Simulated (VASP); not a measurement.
# Hf (P6_3/mmc) in VASP: further runs, part 2 of 2

VASP 6.6.1. The steps go on from the part before.

**3. Relaxation of cell and atoms, PBE**

This run uses another cell than the first one, of 22.38 Å³/atom.

The input, INCAR:

```
SYSTEM = Hf
PREC = Accurate
ENCUT = 600
EDIFF = 1E-6
ISMEAR = 0
SIGMA = 0.1
LREAL = .FALSE.
LASPH = .TRUE.
NELM = 100
ALGO = Normal
ISIF = 3
LWAVE = .FALSE.
LCHARG = .FALSE.
GGA = PE
IBRION = 2
NSW = 100
EDIFFG = -0.005
```

The input, KPOINTS:

```
Automatic mesh
0
G
  15 15 8
  0 0 0
```

The input, POSCAR:

```
Hf
1.0
    3.1967000000      0.0000000000      0.0000000000
   -1.5983500000      2.7684234083      0.0000000000
    0.0000000000      0.0000000000      5.0578000000
Hf
2
Direct
    0.3333333333      0.6666666667      0.2500000000
    0.6666666667      0.3333333333      0.7500000000
```

Potentials or basis: VASP PAW PBE potentials, release 64 (Hf_pv).

The run is started by

```bash
$ cat potpaw_PBE.64/Hf_pv/POTCAR > POTCAR
$ mpirun -np 1 vasp_std > vasp.out
```

OUTCAR:

```text
SYSTEM = Hf
   PREC = Accurate
   ENCUT = 600
   EDIFF = 1E-6
   ISMEAR = 0
   LREAL = .FALSE.
   LASPH = .TRUE.
   NELM = 100
   ISIF = 3
   GGA = PE
   IBRION = 2
   NSW = 100
   EDIFFG = -0.005

 ion  position               nearest neighbor table
   1  0.333  0.667  0.250-   2 3.13   2 3.13   2 3.13   2 3.13   2 3.13   2 3.13
   2  0.667  0.333  0.750-   1 3.13   1 3.13   1 3.13   1 3.13   1 3.13   1 3.13

  LATTYP: Found a hexagonal cell.
 ALAT       =     3.1967000000
 C/A-ratio  =     1.5821941377

  Lattice vectors:

 A1 = (   3.1967000000,   0.0000000000,   0.0000000000)
 A2 = (  -1.5983500000,   2.7684234083,   0.0000000000)
 A3 = (   0.0000000000,   0.0000000000,   5.0578000000)

Analysis of symmetry for initial positions (statically):
=====================================================================
 Subroutine PRICEL returns:
 Original cell was already a primitive cell.

 Routine SETGRP: Setting up the symmetry group for a
 hexagonal supercell.

 Subroutine GETGRP returns: Found 24 space group operations
 (whereof 12 operations were pure point group operations)
 out of a pool of 24 trial point group operations.

The static configuration has the point symmetry D_3d.
 The point group associated with its full space group is D_6h.

Analysis of symmetry for dynamics (positions and initial velocities):
=====================================================================
 Subroutine PRICEL returns:
 Original cell was already a primitive cell.

 Routine SETGRP: Setting up the symmetry group for a
 hexagonal supercell.

 Subroutine GETGRP returns: Found 24 space group operations
 (whereof 12 operations were pure point group operations)
 out of a pool of 24 trial point group operations.

The dynamic configuration has the point symmetry D_3d.
 The point group associated with its full space group is D_6h.

 Subroutine INISYM returns: Found 24 space group operations
 (whereof 12 operations are pure point group operations),
 and found     1 'primitive' translations

----------------------------------------------------------------------------------------

                                     Primitive cell

  volume of cell :      44.7606

  direct lattice vectors                    reciprocal lattice vectors
     3.196700000  0.000000000  0.000000000     0.312822598  0.180608211  0.000000000
    -1.598350000  2.768423408  0.000000000     0.000000000  0.361216423  0.000000000
     0.000000000  0.000000000  5.057800000     0.000000000  0.000000000  0.197714421

  length of vectors
     3.196700000  3.196700000  5.057800000     0.361216423  0.361216423  0.197714421

  position of ions in fractional coordinates (direct lattice)
     0.333333333  0.666666667  0.250000000
     0.666666667  0.333333333  0.750000000

  ion indices of the primitive-cell ions
   primitive index   ion index
                 1           1
                 2           2

----------------------------------------------------------------------------------------

 KPOINTS: Automatic mesh

Automatic generation of k-mesh.
 Grid dimensions read from file:
 generate k-points for:   15   15    8

 Generating k-lattice:

  Cartesian coordinates                     Fractional coordinates (reciprocal lattice)
[... 56 lines left out ...]
   LSORBIT =      F    spin-orbit coupling
   LASPH  =      T    aspherical Exc in radial PAW
   ENCUT  =  600.0 eV  44.10 Ry    6.64 a.u.   6.38  6.38 10.10*2*pi/ulx,y,z
   NELM   =    100;   NELMIN=  2; NELMDL= -5     # of ELM steps
   EDIFF  = 0.1E-05   stopping-criterion for ELM
   LREAL  =      F    real-space projection
   EDIFFG = -.5E-02   stopping-criterion for IOM
   NSW    =    100    number of steps for IOM
   IBRION =      2    ionic relax: 0-MD 1-quasi-New 2-CG
   NFREE  =      1    steps in history (QN), initial steepest desc. (CG)
   ISIF   =      3    stress and relaxation
   ISYM   =      2    0-nonsym 1-usesym 2-fastsym
   POTIM  = 0.5000    time-step for ionic-motion
   TEBEG  =    0.0;   TEEND  =   0.0 temperature during run
   PSTRESS=    0.0 pullay stress
   NELECT =      20.0000    total number of electrons
   NUPDOWN=      -1.0000    fix difference up-down
   EMIN   =  10.00;   EMAX   =-10.00  energy-range for DOS
   EFERMI =   0.00;   METHOD = LEGACY
   ISMEAR =     0;   SIGMA  =   0.10  broadening in eV -4-tet -1-fermi 0-gaus
   EFERMI_NEDOS =   21; number of points for ismear=-14 and -15
   IALGO  =     38    algorithm
   IMIX   =      4    mixing-type and parameters
     AMIX     =   0.40;   BMIX     =  1.00
     AMIX_MAG =   1.60;   BMIX_MAG =  1.00
  volume/ion in A,a.u.               =      22.38       151.03
  Fermi-wavevector in a.u.,A,eV,Ry     =   1.251563  2.365112 21.312311  1.566411
  Thomas-Fermi vector in A             =   2.385505
   LORBIT       =      0    0 simple, 1 ext, 2 COOP (PROOUT), +10 PAW based schemes
   GGA     = PE    functional components
   LHFCALC =     F    Hartree Fock is set to
   AEXX    =    0.0000 exact exchange contribution
   IVDW    =     0    specifies the selected vdW correction
   LEPSILON=     F    determine dielectric tensor
   LRPA    =     F    only Hartree local field effects (RPA)
 conjugate gradient relaxation of ions
 non-spin polarized calculation
 Gauss-broadening in eV      SIGMA  =   0.10
  energy-cutoff  :      600.00
  volume of cell :       44.76
 maximum number of plane-waves:      1515
 NGX is ok and might be reduce to    28

--------------------------------------- Ionic step        1  -------------------------------------------

 number of electron      20.0000001 magnetization

 Free energy of the ion-electron system (eV)
  ---------------------------------------------------
  ext. energy  EPLUGINS =         0.00000000
  ---------------------------------------------------
  free energy    TOTEN  =       -19.85434067 eV

  energy without entropy =      -19.84712753  energy(sigma->0) =      -19.85073410

------------------------ aborting loop because EDIFF is reached ----------------------------------------

  FORCE on cell =-STRESS in cart. coord.  units (eV):
  Direction    XX          YY          ZZ          XY          YZ          ZX
  --------------------------------------------------------------------------------------
  -------------------------------------------------------------------------------------
  Total        0.1054288      0.1054288      0.0581099     -0.0000000      0.0000000     -0.0000000
  in kB        3.7737565      3.7737565      2.0800053     -0.0000000      0.0000000     -0.0000000
  external PRESSURE =       3.2091727 kB  Pullay stress =       0.0000000 kB
[... 203 lines left out ...]
--------------------------------------- Ionic step        7  -------------------------------------------

 number of electron      20.0000001 magnetization

 Free energy of the ion-electron system (eV)
  ---------------------------------------------------
  ext. energy  EPLUGINS =         0.00000000
  ---------------------------------------------------
  free energy    TOTEN  =       -19.85449288 eV

  energy without entropy =      -19.84728866  energy(sigma->0) =      -19.85089077

 E-fermi :   4.9054     XC(G=0): -11.2687

 val. band max:        4.8915586157   @ k =   0.1333  -0.0000   0.0000
 cond. band min:       4.9243802864   @ k =   0.1333   0.0667   0.2500
 fundamental gap:      0.0328216706
 Fermi energy:         4.9053916475

 k-point     1 :       0.0000    0.0000    0.0000
  band No.  band energies     occupation
      1     -26.1849      2.00000
      2     -25.4466      2.00000
      3     -25.4466      2.00000
      4     -25.3254      2.00000
      5     -25.3194      2.00000
      6     -25.3194      2.00000
      7      -2.4739      2.00000
      8       1.2007      2.00000
      9       5.5351      0.00000
     10       6.0745      0.00000
     11       6.0745      0.00000
     12       6.3621      0.00000
     13       6.8952      0.00000
     14       6.8952      0.00000
[... 377 lines left out ...]
      1     -25.9499      2.00000
      2     -25.8079      2.00000
      3     -25.7643      2.00000
      4     -25.7179      2.00000
      5     -25.5914      2.00000
      6     -25.5337      2.00000
      7       2.3161      2.00000
      8       2.7573      2.00000
      9       2.9393      2.00000
     10       3.6610      2.00000
     11       5.2939      0.00000
     12       5.5432      0.00000
     13       6.7536      0.00000
     14       9.9499      0.00000

 [... further k-points ...]

------------------------ aborting loop because EDIFF is reached ----------------------------------------

  FORCE on cell =-STRESS in cart. coord.  units (eV):
  Direction    XX          YY          ZZ          XY          YZ          ZX
  --------------------------------------------------------------------------------------
  -------------------------------------------------------------------------------------
  Total        0.0077158      0.0077158     -0.0026616      0.0000000     -0.0000000      0.0000000
  in kB        0.2754077      0.2754077     -0.0950047      0.0000000     -0.0000000      0.0000000
  external PRESSURE =       0.1519369 kB  Pullay stress =       0.0000000 kB
[... 17 lines left out ...]
  FREE ENERGIE OF THE ION-ELECTRON SYSTEM (eV)
  ---------------------------------------------------
  free  energy   TOTEN  =       -19.8544928763 eV

  energy  without entropy=      -19.8472886641  energy(sigma->0) =      -19.85089077

 reached required accuracy - stopping structural energy minimisation
```

OSZICAR:

```text
N       E                     dE             d eps       ncg     rms          rms(c)
DAV:   1     0.509710383523E+02    0.50971E+02   -0.12600E+04  3788   0.151E+03
DAV:   2    -0.183091064342E+02   -0.69280E+02   -0.68104E+02  4692   0.285E+02
DAV:   3    -0.205496331024E+02   -0.22405E+01   -0.21631E+01  5120   0.324E+01
[... 44 lines left out ...]
       N       E                     dE             d eps       ncg     rms          rms(c)
DAV:   1    -0.198545179039E+02   -0.33621E-04   -0.16950E-03  3810   0.343E-01    0.371E-02
DAV:   2    -0.198544993027E+02    0.18601E-04   -0.26925E-05  4998   0.412E-02    0.157E-02
DAV:   3    -0.198544936211E+02    0.56817E-05   -0.67284E-06  4884   0.184E-02    0.136E-02
DAV:   4    -0.198544928763E+02    0.74476E-06   -0.17807E-06  2768   0.103E-02
   7 F= -.19854493E+02 E0= -.19850891E+02  d E =-.864845E-05
```

CONTCAR:

```text
Hf
   1.00000000000000
     3.2009192495480052    0.0000000000000000    0.0000000000000000
    -1.6004596247740026    2.7720773855935672    0.0000000000000000
    -0.0000000000000000   -0.0000000000000000    5.0586678828116582
  Hf
     2
Direct
     0.3333333332999970    0.6666666667000030    0.2500000000000000
     0.6666666667000030    0.3333333332999970    0.7500000000000000

  0.00000000E+00  0.00000000E+00  0.00000000E+00
  0.00000000E+00  0.00000000E+00  0.00000000E+00
```

Run time: 1.9 min. Hardware: 1 thread of Intel Xeon 6975P-C (Granite Rapids), shared host; peak memory 0.25 GiB.

Results:

| Item | Value |
| --- | --- |
| Free energy | -19.8545 eV |
| Relaxed volume | 22.44 Å³/atom |
| Relaxed cell | a = 3.201 Å, b = 3.201 Å, c = 5.059 Å, α = 90.00°, β = 90.00°, γ = 120.00° |
| Space group after relaxing (to 0.1 Å) | P6_3/mmc (No. 194) |
| Energy gained by relaxing | 0.1 meV/atom |
| Ionic steps | 7 |
| Pressure after relaxing | 0.0 GPa |
| Band gap on the k mesh | zero (bands 10 and 11 overlap by 1.61 eV) |

Step by step:
| step | energy change (eV) | largest force (eV/Å) | pressure (GPa) | volume (Å³) |
| --- | --- | --- | --- | --- |
| 1 | 0.0000 | 0.0000 | 0.32 | 44.76 |
| 2 | 0.0000 | 0.0000 | -0.38 | 45.05 |
| 3 | -0.0001 | 0.0000 | -0.02 | 44.90 |
| 4 | -0.0001 | 0.0000 | -0.03 | 44.89 |
| 5 | -0.0001 | 0.0000 | 0.15 | 44.83 |
| 6 | -0.0001 | 0.0000 | 0.01 | 44.89 |
| 7 | -0.0002 | 0.0000 | 0.02 | 44.89 |

Final structure:
```
Hf
1.0
     3.20092    0.00000    0.00000
    -1.60046    2.77208    0.00000
     0.00000    0.00000    5.05867
Hf
2
Direct
  0.33333 0.66667 0.25000
  0.66667 0.33333 0.75000
```

Caveat: spin-orbit coupling is left out, which moves the levels of the heavy elements.

The gap in the log of VASP goes by the Fermi energy; the results here count the filled bands.